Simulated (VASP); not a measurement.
Input of a VASP 6.6.1 run:

File INCAR:

```
ALGO     = Normal         # electronic algorithm
EDIFF    = 1E-6           # SCF threshold, eV
ENCUT    = 600            # plane-wave cutoff, eV
GGA      = PE             # functional
GGA_COMPAT= F            
ISIF     = 2              # what is computed and relaxed
ISMEAR   = 0              # smearing method
LASPH    = T              # aspherical terms in the spheres
LCHARG   = F              # write CHGCAR
LREAL    = F              # projectors in reciprocal space
LWAVE    = F              # write WAVECAR
NBANDS   = 15             # bands
NELM     = 120            # most SCF steps
PREC     = Accurate       # precision mode
SIGMA    = 0.01           # smearing width, eV
```

KPOINTS

```
k-points
0
Gamma
  12 12 12
```

The input POSCAR:

```
YN
1.0
    0.0000000000      2.4529708832      2.4529708832
    2.4529708832      0.0000000000      2.4529708832
    2.4529708832      2.4529708832      0.0000000000
Y N
1 1
Direct
    0.5000000000      0.5000000000      0.5000000000
    0.0000000000      0.0000000000      0.0000000000
```

Potentials or basis: VASP PAW PBE potentials, release 64 (Y_sv, N).

Run with:

```console
$ cat potpaw_PBE.64/Y_sv/POTCAR potpaw_PBE.64/N/POTCAR > POTCAR
$ mpirun -np 1 vasp_std > vasp.out
```

**Question.** Predict the band gap on the k mesh.

**Answer.** 0.21 eV (least direct gap 0.60 eV).

**Question.** Predict the pressure.

**Answer.** -0.2 GPa.

Caveat: semilocal functionals underestimate gaps, and a narrow one can read as zero. A k mesh can miss the band edges.

Cost: the PBE single point behind this (2 atoms in its input) needed 34 s on one MPI rank of Intel Xeon Platinum 8259CL (Skylake/Cascade Lake). The host was shared with other jobs.
